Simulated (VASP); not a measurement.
# Pb (Fm-3m) in VASP: further runs

Runs on Pb. Level: r2SCAN. Tasks: single point, relaxation of volume and atoms at fixed shape.

Program: VASP 6.6.1. These are calculated values, not measurements. Logs are shortened: lines on timing, memory, paths and dates and some standing lists are left out, and cuts for length are marked.

## (1) The cell of the first run

The structure is cubic, space group Fm-3m (No. 225). The conventional cell has a = 4.994 Å, b = 4.994 Å, c = 4.994 Å, α = 90.00°, β = 90.00°, γ = 90.00°. Within 4.6 Å of Pb (site symmetry m-3m) lie 12 Pb at 3.53 Å.

## (2) Single point, r2SCAN

Input file POSCAR:

```
Pb
1.0
    0.0000000000      2.4969566729      2.4969566729
    2.4969566729      0.0000000000      2.4969566729
    2.4969566729      2.4969566729      0.0000000000
Pb
1
Direct
    0.0000000000      0.0000000000      0.0000000000
```

Input file INCAR.step1:

```
SYSTEM = Pb
PREC = Accurate
ENCUT = 520
ISMEAR = 1
SIGMA = 0.02
LREAL = .False.
LASPH = .True.
NELM = 60
NBANDS = 13
GGA = PE
ALGO = Normal
EDIFF = 1E-4
LWAVE = .True.
LCHARG = .False.
```

Input file INCAR.step2:

```
SYSTEM = Pb
PREC = Accurate
ENCUT = 520
EDIFF = 1E-7
ISMEAR = 1
SIGMA = 0.02
LREAL = .False.
LASPH = .True.
NELM = 60
ALGO = Normal
ISIF = 2
LWAVE = .False.
LCHARG = .False.
METAGGA = R2SCAN
LMIXTAU = .True.
NBANDS = 13
ISTART = 1
```

Input file KPOINTS:

```
regular mesh
0
Gamma
  14 14 14
  0 0 0
```

Potentials or basis: VASP PAW PBE potentials, release 64 (Pb_d).

Started as:

```console
$ cat potpaw_PBE.64/Pb_d/POTCAR > POTCAR
$ cp INCAR.step1 INCAR
$ mpirun -np 1 vasp_std > vasp.out
$ cp INCAR.step2 INCAR
$ mpirun -np 1 vasp_std > vasp.out
```

OUTCAR:

```text
SYSTEM = Pb
   PREC = Accurate
   ENCUT = 520
   EDIFF = 1E-7
   ISMEAR = 1
   LREAL = .False.
   LASPH = .True.
   NELM = 60
   ISIF = 2
   METAGGA = R2SCAN
   ISTART = 1

 ion  position               nearest neighbor table
   1  0.000  0.000  0.000-

  LATTYP: Found a face centered cubic cell.
 ALAT       =     4.9939133458

  Lattice vectors:

 A1 = (   0.0000000000,   2.4969566729,   2.4969566729)
 A2 = (   2.4969566729,   0.0000000000,   2.4969566729)
 A3 = (   2.4969566729,   2.4969566729,   0.0000000000)

Analysis of symmetry for initial positions (statically):
=====================================================================
 Subroutine PRICEL returns:
 Original cell was already a primitive cell.

 Routine SETGRP: Setting up the symmetry group for a
 face centered cubic supercell.

 Subroutine GETGRP returns: Found 48 space group operations
 (whereof 48 operations were pure point group operations)
 out of a pool of 48 trial point group operations.

The static configuration has the point symmetry O_h .

Analysis of symmetry for dynamics (positions and initial velocities):
=====================================================================
 Subroutine PRICEL returns:
 Original cell was already a primitive cell.

 Routine SETGRP: Setting up the symmetry group for a
 face centered cubic supercell.

 Subroutine GETGRP returns: Found 48 space group operations
 (whereof 48 operations were pure point group operations)
 out of a pool of 48 trial point group operations.

The dynamic configuration has the point symmetry O_h .

 Subroutine INISYM returns: Found 48 space group operations
 (whereof 48 operations are pure point group operations),
 and found     1 'primitive' translations

----------------------------------------------------------------------------------------

                                     Primitive cell

  volume of cell :      31.1360

  direct lattice vectors                    reciprocal lattice vectors
     0.000000000  2.496956673  2.496956673    -0.200243763  0.200243763  0.200243763
     2.496956673  0.000000000  2.496956673     0.200243763 -0.200243763  0.200243763
     2.496956673  2.496956673  0.000000000     0.200243763  0.200243763 -0.200243763

  length of vectors
     3.531229991  3.531229991  3.531229991     0.346832371  0.346832371  0.346832371

  position of ions in fractional coordinates (direct lattice)
     0.000000000  0.000000000  0.000000000

  ion indices of the primitive-cell ions
   primitive index   ion index
                 1           1

----------------------------------------------------------------------------------------
[... 83 lines left out ...]
   EMIN   =  10.00;   EMAX   =-10.00  energy-range for DOS
   EFERMI =   0.00;   METHOD = LEGACY
   ISMEAR =     1;   SIGMA  =   0.02  broadening in eV -4-tet -1-fermi 0-gaus
   EFERMI_NEDOS =   21; number of points for ismear=-14 and -15
   IALGO  =     38    algorithm
   IMIX   =      4    mixing-type and parameters
     AMIX     =   0.40;   BMIX     =  1.00
     AMIX_MAG =   1.60;   BMIX_MAG =  1.00
  volume/ion in A,a.u.               =      31.14       210.12
  Fermi-wavevector in a.u.,A,eV,Ry     =   1.254190  2.370075 21.401847  1.572991
  Thomas-Fermi vector in A             =   2.388006
   LORBIT       =      0    0 simple, 1 ext, 2 COOP (PROOUT), +10 PAW based schemes
   METAGGA = R2SCAN    functional components
   LHFCALC =     F    Hartree Fock is set to
   AEXX    =    0.0000 exact exchange contribution
   IVDW    =     0    specifies the selected vdW correction
   LEPSILON=     F    determine dielectric tensor
   LRPA    =     F    only Hartree local field effects (RPA)
 non-spin polarized calculation
 Methfessel and Paxton  Order N= 1 SIGMA  =   0.02
  energy-cutoff  :      520.00
  volume of cell :       31.14
 maximum number of plane-waves:       872
 NGX is ok and might be reduce to    28

 number of electron      14.0000001 magnetization

 Free energy of the ion-electron system (eV)
  ---------------------------------------------------
  ext. energy  EPLUGINS =         0.00000000
  ---------------------------------------------------
  free energy    TOTEN  =       -56.28256443 eV

  energy without entropy =      -56.28242651  energy(sigma->0) =      -56.28251846

 E-fermi :   6.9701     XC(G=0): -10.7827

 val. band max:        6.9674247227   @ k =   0.3571   0.2143   0.0000
 cond. band min:       6.9708371169   @ k =  -0.2857   0.2857   0.0714
 fundamental gap:      0.0034123942
 Fermi energy:         6.9701081739

 k-point     1 :       0.0000    0.0000    0.0000
  band No.  band energies     occupation
      1     -10.7751      2.00000
      2     -10.7751      2.00000
      3     -10.7751      2.00000
      4     -10.6386      2.00000
      5     -10.6386      2.00000
      6      -5.1834      2.00000
      7      14.4443      0.00000
      8      14.4443      0.00000
      9      14.4443      0.00000
     10      17.3309      0.00000
     11      18.8721      0.00000
     12      19.8381      0.00000
     13      19.8381      0.00000
[... 354 lines left out ...]
  band No.  band energies     occupation
      1     -10.8152      2.00000
      2     -10.7181      2.00000
      3     -10.6903      2.00000
      4     -10.6486      2.00000
      5     -10.5694      2.00000
      6      -3.7221      2.00000
      7       8.2066      0.00000
      8      11.7375      0.00000
      9      11.9814      0.00000
     10      15.8612      0.00000
     11      17.4530      0.00000
     12      21.1723      0.00000
     13      22.0314      0.00000

 [... further k-points ...]

------------------------ aborting loop because EDIFF is reached ----------------------------------------

  FORCE on cell =-STRESS in cart. coord.  units (eV):
  Direction    XX          YY          ZZ          XY          YZ          ZX
  --------------------------------------------------------------------------------------
  -------------------------------------------------------------------------------------
  Total        0.0003388      0.0003388      0.0003388      0.0000000      0.0000000      0.0000000
  in kB        0.0174352      0.0174352      0.0174352      0.0000000      0.0000000      0.0000000
  external PRESSURE =       0.0174352 kB  Pullay stress =       0.0000000 kB

 VOLUME and BASIS-vectors are now :
 -----------------------------------------------------------------------------
  energy-cutoff  :      520.00
  volume of cell :       31.14
      direct lattice vectors                 reciprocal lattice vectors
     0.000000000  2.496956673  2.496956673    -0.200243763  0.200243763  0.200243763
     2.496956673  0.000000000  2.496956673     0.200243763 -0.200243763  0.200243763
     2.496956673  2.496956673  0.000000000     0.200243763  0.200243763 -0.200243763

 POSITION                                       TOTAL-FORCE (eV/Angst)
 -----------------------------------------------------------------------------------
      0.00000      0.00000      0.00000         0.000000     -0.000000     -0.000000
 -----------------------------------------------------------------------------------
    total drift:                               -0.000000     -0.000000     -0.000000

  FREE ENERGIE OF THE ION-ELECTRON SYSTEM (eV)
  ---------------------------------------------------
  free  energy   TOTEN  =       -56.2825644311 eV

  energy  without entropy=      -56.2824265106  energy(sigma->0) =      -56.28251846
```

OSZICAR.step1:

```text
N       E                     dE             d eps       ncg     rms          rms(c)
DAV:   1     0.109262590456E+03    0.10926E+03   -0.71448E+03  2729   0.124E+03
DAV:   2     0.167791041489E+01   -0.10758E+03   -0.10424E+03  2819   0.319E+02
DAV:   3    -0.344960178933E+01   -0.51275E+01   -0.51095E+01  3300   0.736E+01
DAV:   4    -0.356956853043E+01   -0.11997E+00   -0.11994E+00  3389   0.120E+01
DAV:   5    -0.357473657698E+01   -0.51680E-02   -0.51677E-02  3768   0.234E+00    0.501E-01
DAV:   6    -0.356611920120E+01    0.86174E-02   -0.12323E-02  3522   0.193E+00    0.252E-01
DAV:   7    -0.356416588453E+01    0.19533E-02   -0.54354E-03  3524   0.119E+00    0.884E-02
DAV:   8    -0.356413702223E+01    0.28862E-04   -0.40171E-04  3356   0.319E-01
   1 F= -.35641370E+01 E0= -.35641189E+01  d E =-.543015E-04
```

Wall time 80 s (1 thread of Intel Xeon 6975P-C (Granite Rapids), shared host); peak memory 0.19 GiB.

What came out:

```yaml
Free_energy: -56.2826 eV
Pressure: 0.0 GPa
Band_gap_on_the_k_mesh: zero (bands 7 and 8 overlap by 9.05 eV)
```

Caveat: the PAW data sets were made with another functional, which shifts forces and pressure a little; spin-orbit coupling is left out, which moves the levels of the heavy elements.

## (3) Relaxation of volume and atoms at fixed shape, r2SCAN

This run uses another cell than the first one, of 30.32 Å³/atom.

Input file POSCAR:

```
Pb
1.0
    0.0000000000      2.4750200000      2.4750200000
    2.4750200000      0.0000000000      2.4750200000
    2.4750200000      2.4750200000      0.0000000000
Pb
1
Direct
    0.0000000000      0.0000000000      0.0000000000
```

Input file INCAR.step1:

```
PREC = Accurate
ENCUT = 600
ISMEAR = 1
SIGMA = 0.02
LREAL = False
LASPH = True
NELM = 60
GGA = PE
ALGO = Normal
EDIFF = 1E-4
LWAVE = True
LCHARG = False
```

Input file INCAR.step2:

```
PREC = Accurate
ENCUT = 600
EDIFF = 1E-6
ISMEAR = 1
SIGMA = 0.02
LREAL = False
LASPH = True
NELM = 60
ALGO = Normal
ISIF = 8
LWAVE = False
LCHARG = False
METAGGA = R2SCAN
LMIXTAU = True
IBRION = 2
NSW = 80
EDIFFG = -0.01
ISTART = 1
```

Input file KPOINTS:

```
Automatic mesh
0
Gamma
  14 14 14
```

Potentials or basis: VASP PAW PBE potentials, release 64 (Pb_d).

Started as:

```console
$ cat potpaw_PBE.64/Pb_d/POTCAR > POTCAR
$ cp INCAR.step1 INCAR
$ mpirun -np 1 vasp_std > vasp.out
$ cp INCAR.step2 INCAR
$ mpirun -np 1 vasp_std > vasp.out
```

It took 2.8 min on 1 thread of Intel Xeon 6975P-C (Granite Rapids), shared host; peak memory 0.2 GiB.

It converged, with:

* Free energy: -56.2824 eV
* Relaxed volume: 31.16 Å³/atom
* Relaxed cell: a = 3.532 Å, b = 3.532 Å, c = 3.532 Å, α = 60.00°, β = 60.00°, γ = 60.00°
* Space group after relaxing (to 0.1 Å): Fm-3m (No. 225)
* Energy gained by relaxing: 3.2 meV/atom
* Ionic steps: 3
* Pressure after relaxing: 0.0 GPa
* Band gap on the k mesh: zero (bands 7 and 8 overlap by 9.04 eV)

Step by step:
```tsv
step	energy change (eV)	largest force (eV/Å)	pressure (GPa)	volume (Å³)
1	0.0000	0.0000	1.27	30.32
2	-0.0030	0.0000	-0.28	31.39
3	-0.0032	0.0000	0.02	31.16
```

Final structure:
```
CELL_PARAMETERS angstrom
0.00000 2.49768 2.49768
2.49768 0.00000 2.49768
2.49768 2.49768 0.00000
ATOMIC_POSITIONS crystal
Pb 0.00000 0.00000 0.00000
```

Levels at points of the mesh, in eV from the Fermi level:
| k point | band 5 | band 6 | band 7 | band 8 | band 9 | band 10 |
| --- | --- | --- | --- | --- | --- | --- |
| (0.00, 0.00, 0.00) | -17.61 | -12.15 | 7.47 | 7.47 | 7.47 | 10.36 |
| (0.50, 0.00, 0.00) | -17.47 | -8.49 | -4.28 | 5.60 | 5.60 | 9.77 |
| (0.50, 0.50, 0.00) | -17.44 | -7.06 | -3.39 | 2.05 | 2.05 | 5.79 |

Caveat: the PAW data sets were made with another functional, which shifts forces and pressure a little; spin-orbit coupling is left out, which moves the levels of the heavy elements.
